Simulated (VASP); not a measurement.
# Ga36H3N37 in VASP: single point with PBE+D3(BJ)

Aim: the single point of Ga36H3N37 with PBE+D3(BJ).

Everything below comes from runs of VASP 6.6.1. Logs are shortened: lines on timing, memory, paths and dates and some standing lists are left out, and cuts for length are marked.

## Step 1: The cell of the first run

The cell holds a slab with vacuum, 76 atoms: a = 9.567 Å, b = 10.370 Å, c = 21.944 Å, α = 90.00°, β = 90.00°, γ = 90.00°.

## Step 2: Single point, PBE+D3(BJ)

INCAR

```
ALGO = Normal
EDIFF = 1E-6
ENCUT = 520
GGA = PE
GGA_COMPAT = False
ISIF = 2
ISMEAR = 0
IVDW = 12
LASPH = True
LCHARG = True
LELF = True
LREAL = Auto
LVHAR = True
LWAVE = False
NBANDS = 372
NELM = 120
NELMDL = -8
PREC = Accurate
SIGMA = 0.03
```

KPOINTS

```
k-points
0
Gamma
  1 1 1
```

POSCAR

```
Ga36H3N37
1.0
    9.5670000000      0.0000000000      0.0000000000
    0.0000000000     10.3700000000      0.0000000000
    0.0000000000      0.0000000000     21.9440950296
Ga N H
36 37 3
Direct
    0.1666666700      0.0000000000      0.1139258600
    0.0000000000      0.2500000000      0.1558772400
    0.0002978900      0.0058525500      0.2416947600
    0.1667078300      0.2563546100      0.2811833500
    0.1691350300      0.0028658100      0.3715102300
    0.0003101800      0.2713575500      0.3970731800
    0.1666666700      0.5000000000      0.1139258600
    0.0000000000      0.7500000000      0.1558772400
   -0.0000741600      0.5067769200      0.2414759400
    0.1682671500      0.7570821200      0.2823531900
    0.1656153300      0.5056223100      0.3696217100
    0.0004325000      0.7713449500      0.3957450500
    0.5000000000      0.0000000000      0.1139258600
    0.3333333300      0.2500000000      0.1558772400
    0.3333332500      0.0058998800      0.2416049500
    0.4999565600      0.2563679500      0.2811861900
    0.4975263200      0.0028686800      0.3715111300
    0.3333079300      0.2712262100      0.3974468400
    0.5000000000      0.5000000000      0.1139258600
    0.3333333300      0.7500000000      0.1558772400
    0.3333336200      0.5067579700      0.2411973100
    0.4984011400      0.7570805500      0.2823498300
    0.5010352800      0.5056236300      0.3696284000
    0.3333383100      0.7657871500      0.4074451700
    0.8333333300      0.0000000000      0.1139258600
    0.6666666700      0.2500000000      0.1558772400
    0.6663661500      0.0058567500      0.2416949400
    0.8333352200      0.2570421400      0.2811429400
    0.8333347600      0.0043385100      0.3711421700
    0.6663727200      0.2713870700      0.3970378200
    0.8333333300      0.5000000000      0.1139258600
    0.6666666700      0.7500000000      0.1558772400
    0.6667421300      0.5067809400      0.2414724400
    0.8333349900      0.7568235300      0.2806552600
    0.8333482100      0.5044543700      0.3712812200
    0.6662411600      0.7713587400      0.3957348900
    0.1666666700      0.1885000000      0.1139258600
    0.0000000000      0.4385000000      0.1558772400
   -0.0000333700      0.1931834400      0.2426687200
    0.1669920300      0.4441479000      0.2820736600
    0.1671562500      0.1920704000      0.3687405000
    0.0006901900      0.4457550700      0.4088724000
    0.1666666700      0.6885000000      0.1139258600
    0.0000000000      0.9385000000      0.1558772400
    0.0008991100      0.6936528900      0.2426467100
    0.1669303500      0.9448090300      0.2823184800
    0.1678521400      0.6929394900      0.3683595300
    0.0002884200      0.9453212800      0.4083201200
    0.5000000000      0.1885000000      0.1139258600
    0.3333333300      0.4385000000      0.1558772400
    0.3333403000      0.1932152100      0.2425847100
    0.4996777400      0.4441560000      0.2820771100
    0.4994940100      0.1920853500      0.3687692600
    0.3333298100      0.4466114000      0.4094440000
    0.5000000000      0.6885000000      0.1139258600
    0.3333333300      0.9385000000      0.1558772400
    0.3333318900      0.6933158600      0.2424033000
    0.4997347200      0.9448141800      0.2823184400
    0.4988275400      0.6929495900      0.3683508300
    0.3333335300      0.9448171400      0.4099870200
    0.8333333300      0.1885000000      0.1139258600
    0.6666666700      0.4385000000      0.1558772400
    0.6666927400      0.1931871400      0.2426702800
    0.8333350900      0.4446180600      0.2823357900
    0.8333371600      0.1923184900      0.3686761000
    0.6659768400      0.4457654400      0.4088666500
    0.8333333300      0.6885000000      0.1139258600
    0.6666666700      0.9385000000      0.1558772400
    0.6657730500      0.6936544800      0.2426438600
    0.8333298200      0.9445449700      0.2821874500
    0.8333337000      0.6918135300      0.3680209800
    0.6663736300      0.9453329800      0.4083192800
    0.3333145200      0.6614767500      0.4878351400
    0.3333504500      0.5654054600      0.4707947800
    0.2469854200      0.6756782400      0.5143784100
    0.4195688800      0.6757168200      0.5144217300
```

Potentials or basis: VASP PAW PBE potentials, release 64 (Ga_d, N, H).

Run with:

```bash
cat potpaw_PBE.64/Ga_d/POTCAR potpaw_PBE.64/N/POTCAR potpaw_PBE.64/H/POTCAR > POTCAR
mpirun -np 1 vasp_gam > vasp.out
```

OUTCAR:

```text
EDIFF = 1E-6
   ENCUT = 520
   GGA = PE
   ISIF = 2
   ISMEAR = 0
   IVDW = 12
   LASPH = True
   LREAL = Auto
   NELM = 120
   NELMDL = -8
   PREC = Accurate
 IVDW          = 12

 ion  position               nearest neighbor table
   1  0.167  0.000  0.114-  56 1.95  44 1.95  37 1.95
   2  0.000  0.250  0.156-  37 1.95  61 1.95  38 1.95  39 1.99
   3  0.000  0.006  0.242-  46 1.93  70 1.94  39 1.94  44 2.01
   4  0.167  0.256  0.281-  51 1.92  39 1.92  40 1.95  41 2.03
   5  0.169  0.003  0.372-  60 1.88  48 1.90  41 1.96  46 2.05
   6  0.000  0.271  0.397-  42 1.83  41 1.90  65 1.90
   7  0.167  0.500  0.114-  50 1.95  38 1.95  43 1.95
   8  0.000  0.750  0.156-  43 1.95  67 1.95  44 1.95  45 1.99
   9  1.000  0.507  0.241-  45 1.94  64 1.94  40 1.94  38 2.01
  10  0.168  0.757  0.282-  57 1.92  45 1.94  46 1.95  47 2.00
  11  0.166  0.506  0.370-  42 1.90  54 1.93  47 1.94  40 2.02
  12  0.000  0.771  0.396-  48 1.83  47 1.89  71 1.90
  13  0.500  0.000  0.114-  56 1.95  68 1.95  49 1.95
  14  0.333  0.250  0.156-  37 1.95  49 1.95  50 1.95  51 1.99
  15  0.333  0.006  0.242-  58 1.93  46 1.93  51 1.94  56 2.01
  16  0.500  0.256  0.281-  51 1.92  63 1.92  52 1.95  53 2.03
  17  0.498  0.003  0.372-  60 1.88  72 1.90  53 1.96  58 2.05
[... 45 lines left out ...]
  63  0.667  0.193  0.243-  16 1.92  28 1.92  27 1.94  26 1.99
  64  0.833  0.445  0.282-   9 1.94  33 1.94  28 1.95  35 2.05
  65  0.833  0.192  0.369-  30 1.90   6 1.90  29 1.95  28 2.03
  66  0.666  0.446  0.409-  30 1.83  35 1.90  23 1.90
  67  0.833  0.688  0.114-  32 1.95   8 1.95  31 1.95
  68  0.667  0.938  0.156-  25 1.95  13 1.95  32 1.95  27 2.01
  69  0.666  0.694  0.243-  34 1.92  22 1.94  33 1.94  32 1.99
  70  0.833  0.945  0.282-  27 1.94   3 1.94  34 1.95  29 2.05
  71  0.833  0.692  0.368-  36 1.90  12 1.90  35 1.94  34 2.03
  72  0.666  0.945  0.408-  36 1.83  29 1.90  17 1.90
  73  0.333  0.661  0.488-  75 1.02  76 1.02  74 1.06  24 2.07
  74  0.333  0.565  0.471-  73 1.06
  75  0.247  0.676  0.514-  73 1.02
  76  0.420  0.676  0.514-  73 1.02

  LATTYP: Found a simple orthorhombic cell.
 ALAT       =     9.5670000000
 B/A-ratio  =     1.0839343577
 C/A-ratio  =     2.2937279220

  Lattice vectors:

 A1 = (   9.5670000000,   0.0000000000,   0.0000000000)
 A2 = (   0.0000000000,  10.3700000000,   0.0000000000)
 A3 = (   0.0000000000,   0.0000000000,  21.9440950296)

Analysis of symmetry for initial positions (statically):
=====================================================================
 Subroutine PRICEL returns:
 Original cell was already a primitive cell.

 Routine SETGRP: Setting up the symmetry group for a
 simple orthorhombic supercell.

 Subroutine GETGRP returns: Found  1 space group operations
 (whereof  1 operations were pure point group operations)
 out of a pool of  8 trial point group operations.

The static configuration has the point symmetry C_1 .

Analysis of symmetry for dynamics (positions and initial velocities):
=====================================================================
 Subroutine PRICEL returns:
 Original cell was already a primitive cell.

 Routine SETGRP: Setting up the symmetry group for a
 simple orthorhombic supercell.

 Subroutine GETGRP returns: Found  1 space group operations
 (whereof  1 operations were pure point group operations)
 out of a pool of  8 trial point group operations.

The dynamic configuration has the point symmetry C_1 .

 Subroutine INISYM returns: Found  1 space group operations
 (whereof  1 operations are pure point group operations),
 and found     1 'primitive' translations

----------------------------------------------------------------------------------------

                                     Primitive cell

  volume of cell :    2177.0691

  direct lattice vectors                    reciprocal lattice vectors
[... 181 lines left out ...]

  Shift w.r.t. Gamma in fractional coordinates (k-lattice)
     0.000000000  0.000000000  0.000000000

 Subroutine IBZKPT returns following result:
 ===========================================

 Found      1 irreducible k-points:

 Following reciprocal coordinates:
            Coordinates               Weight
  0.000000  0.000000  0.000000      1.000000
   k-points           NKPTS =      1   k-points in BZ     NKDIM =      1   number of bands    NBANDS=    372
   number of dos      NEDOS =    301   number of ions     NIONS =     76
   total plane-waves  NPLWV = 967680
   dimension x,y,z NGX =    72 NGY =   80 NGZ =  168
   dimension x,y,z NGXF=   144 NGYF=  160 NGZF=  336
   ions per type =              36  37   3
   NGX,Y,Z   is equivalent  to a cutoff of  12.51, 12.83, 12.73 a.u.
   NGXF,Y,Z  is equivalent  to a cutoff of  25.02, 25.65, 25.45 a.u.
 SYSTEM =  unknown system
   PREC   = accura    normal or accurate (medium, high low for compatibility)
   ISTART =      0    job   : 0-new  1-cont  2-samecut
   ICHARG =      2    charge: 1-file 2-atom 10-const
   ISPIN  =      1    spin polarized calculation?
   LNONCOLLINEAR =      F non collinear calculations
   LSORBIT =      F    spin-orbit coupling
   LASPH  =      T    aspherical Exc in radial PAW
   ENCUT  =  520.0 eV  38.22 Ry    6.18 a.u.  17.79 19.28 40.80*2*pi/ulx,y,z
   NELM   =    120;   NELMIN=  2; NELMDL= -8     # of ELM steps
   EDIFF  = 0.1E-05   stopping-criterion for ELM
   LREAL  =      T    real-space projection
   EDIFFG = 0.1E-04   stopping-criterion for IOM
   NSW    =      0    number of steps for IOM
   IBRION =     -1    ionic relax: 0-MD 1-quasi-New 2-CG
   NFREE  =      0    steps in history (QN), initial steepest desc. (CG)
   ISIF   =      2    stress and relaxation
   ISYM   =      2    0-nonsym 1-usesym 2-fastsym
   POTIM  = 0.5000    time-step for ionic-motion
   TEBEG  =    0.0;   TEEND  =   0.0 temperature during run
   PSTRESS=    0.0 pullay stress
   NELECT =     656.0000    total number of electrons
   NUPDOWN=      -1.0000    fix difference up-down
   EMIN   =  10.00;   EMAX   =-10.00  energy-range for DOS
   EFERMI =   0.00;   METHOD = LEGACY
   ISMEAR =     0;   SIGMA  =   0.03  broadening in eV -4-tet -1-fermi 0-gaus
   EFERMI_NEDOS =   21; number of points for ismear=-14 and -15
   IALGO  =     38    algorithm
   IMIX   =      4    mixing-type and parameters
     AMIX     =   0.40;   BMIX     =  1.00
     AMIX_MAG =   1.60;   BMIX_MAG =  1.00
  volume/ion in A,a.u.               =      28.65       193.31
  Fermi-wavevector in a.u.,A,eV,Ry     =   1.097536  2.074042 16.389373  1.204585
  Thomas-Fermi vector in A             =   2.233898
   LORBIT       =      0    0 simple, 1 ext, 2 COOP (PROOUT), +10 PAW based schemes
   GGA     = PE    functional components
   LHFCALC =     F    Hartree Fock is set to
   AEXX    =    0.0000 exact exchange contribution
   IVDW    =    12    specifies the selected vdW correction
   LEPSILON=     F    determine dielectric tensor
   LRPA    =     F    only Hartree local field effects (RPA)
 non-spin polarized calculation
 Gauss-broadening in eV      SIGMA  =   0.03
  energy-cutoff  :      520.00
  volume of cell :     2177.07
 maximum number of plane-waves:     29305
 NGX is ok and might be reduce to    70
   NGX = 35   NGY = 39   NGZ = 81

 number of electron     655.9999927 magnetization

 Free energy of the ion-electron system (eV)
  ---------------------------------------------------
  ext. energy  EPLUGINS =         0.00000000
  ---------------------------------------------------
  free energy    TOTEN  =      -434.07382092 eV

  energy without entropy =     -434.07382092  energy(sigma->0) =     -434.07382092

 E-fermi :  -0.4888     XC(G=0):  -5.2122

 val. band max:       -0.6983199155   @ k =   0.0000   0.0000   0.0000
 cond. band min:      -0.0040300278   @ k =   0.0000   0.0000   0.0000
 fundamental gap:      0.6942898877
 Fermi energy:        -0.4887505476

 k-point     1 :       0.0000    0.0000    0.0000
  band No.  band energies     occupation
      1     -18.9943      2.00000
      2     -17.0669      2.00000
      3     -16.7806      2.00000
      4     -16.6875      2.00000
      5     -16.6567      2.00000
      6     -16.6445      2.00000
[... 332 lines left out ...]
    339       2.1883      0.00000
    340       2.8596      0.00000
 [bands above 340 left out]

------------------------ aborting loop because EDIFF is reached ----------------------------------------

 Edisp (eV)  -13.87436

 E8    (eV) :    -5.7729

  FORCE on cell =-STRESS in cart. coord.  units (eV):
  Direction    XX          YY          ZZ          XY          YZ          ZX
  --------------------------------------------------------------------------------------
  -------------------------------------------------------------------------------------
  Total      23.96830    -5.31802   -10.97567    -0.00076    -7.07902    -0.00006
  in kB      17.63907    -3.91370    -8.07736    -0.00056    -5.20968    -0.00004
  external pressure =        1.88 kB  Pullay stress =        0.00 kB

 VOLUME and BASIS-vectors are now :
 -----------------------------------------------------------------------------
  energy-cutoff  :      520.00
  volume of cell :     2177.07
      direct lattice vectors                 reciprocal lattice vectors
     9.567000000  0.000000000  0.000000000     0.104525975  0.000000000  0.000000000
     0.000000000 10.370000000  0.000000000     0.000000000  0.096432015  0.000000000
     0.000000000  0.000000000 21.944095030     0.000000000  0.000000000  0.045570346

 POSITION                                       TOTAL-FORCE (eV/Angst)
 -----------------------------------------------------------------------------------
      1.59450      0.00000      2.50000        -0.000642      1.881309      1.558624
      0.00000      2.59250      3.42058        -0.002506     -0.983593     -1.238032
      0.00285      0.06069      5.30377        -0.002227      0.001070      0.004458
      1.59489      2.65840      6.17031        -0.000156      0.001306     -0.016942
      1.61811      0.02972      8.15246         0.006958     -0.014073      0.026362
      0.00297      2.81398      8.71341        -0.003427      0.022704      0.005410
[... 68 lines left out ...]
      2.36291      7.00678     11.28757        -0.001094      0.004835     -0.009468
      4.01402      7.00718     11.28852         0.000493      0.004829     -0.010381
 -----------------------------------------------------------------------------------
    total drift:                               -0.001273     -0.017660     -0.008140

  FREE ENERGIE OF THE ION-ELECTRON SYSTEM (eV)
  ---------------------------------------------------
  free  energy   TOTEN  =      -447.9481808154 eV

  energy  without entropy=     -447.9481808154  energy(sigma->0) =     -447.94818082
```

It took 61 min on 1 thread of Intel Xeon 8259CL, shared host; peak memory 1.7 GiB.

Results:

```yaml
Free_energy: -447.9482 eV
Largest_force: 2.467 eV/Å
Band_gap_on_the_k_mesh: 0.69 eV
Dispersion_energy_per_atom: -0.183 eV
```

Forces in eV/Å, atoms in the order of the input:
```
Ga  -0.001  1.881  1.559
Ga  -0.003 -0.984 -1.238
Ga  -0.002  0.001  0.004
Ga   0.000  0.001 -0.017
Ga   0.007 -0.014  0.026
Ga  -0.003  0.023  0.005
Ga  -0.005  1.931  1.535
Ga   0.040 -0.966 -1.196
Ga   0.000  0.006  0.002
Ga   0.001  0.002 -0.004
Ga  -0.001  0.000  0.020
Ga   0.004  0.026  0.008
Ga   0.001  1.881  1.559
Ga   0.000 -0.983 -1.247
Ga   0.000  0.000  0.006
Ga   0.000  0.000 -0.015
Ga  -0.006 -0.012  0.026
Ga   0.002  0.020  0.000
Ga   0.005  1.931  1.535
Ga   0.000 -0.961 -1.202
Ga   0.000  0.005  0.001
Ga  -0.001  0.003 -0.004
Ga   0.004  0.001  0.018
Ga   0.001  0.032  0.000
Ga   0.000  1.880  1.548
Ga   0.002 -0.984 -1.238
Ga   0.002  0.001  0.004
Ga   0.000  0.004 -0.011
Ga  -0.001 -0.010  0.026
Ga   0.000  0.021  0.012
Ga   0.000  1.922  1.546
Ga  -0.039 -0.966 -1.196
Ga   0.000  0.005  0.004
Ga   0.000  0.003 -0.012
Ga  -0.003  0.002  0.021
Ga  -0.005  0.026  0.009
N   -0.001 -0.598  0.411
N    0.001 -0.315 -0.725
N    0.002  0.002  0.010
N    0.000 -0.004 -0.007
N    0.001  0.002  0.018
N    0.002 -0.024 -0.008
N   -0.002 -0.645  0.384
N    0.006 -0.305 -0.752
N   -0.002 -0.001  0.005
N    0.001  0.002 -0.012
N   -0.008 -0.012  0.003
N   -0.001 -0.013 -0.014
N    0.001 -0.598  0.411
N    0.000 -0.328 -0.759
N   -0.001  0.002  0.009
N   -0.001 -0.004 -0.008
N   -0.002  0.001  0.011
N   -0.002 -0.024 -0.004
N    0.002 -0.645  0.384
N    0.000 -0.305 -0.778
N    0.000 -0.001  0.006
N   -0.001  0.001 -0.012
N    0.006 -0.013  0.005
N   -0.001  0.006 -0.018
N    0.000 -0.590  0.414
N   -0.001 -0.315 -0.725
N   -0.001  0.002  0.011
N    0.000 -0.003 -0.007
N    0.002 -0.003  0.008
N    0.000 -0.022 -0.009
N    0.000 -0.640  0.401
N   -0.006 -0.305 -0.752
N    0.002 -0.001  0.006
N    0.000  0.002 -0.011
N    0.001 -0.010  0.009
N    0.002 -0.015 -0.014
N    0.001 -0.015  0.041
H    0.000 -0.003 -0.006
H   -0.001  0.005 -0.009
H    0.000  0.005 -0.010
```

Caveat: the k points lie up to 0.66 Å⁻¹ apart; there is no dipole correction, which matters where the two faces differ; semilocal functionals underestimate gaps, and a narrow one can read as zero.
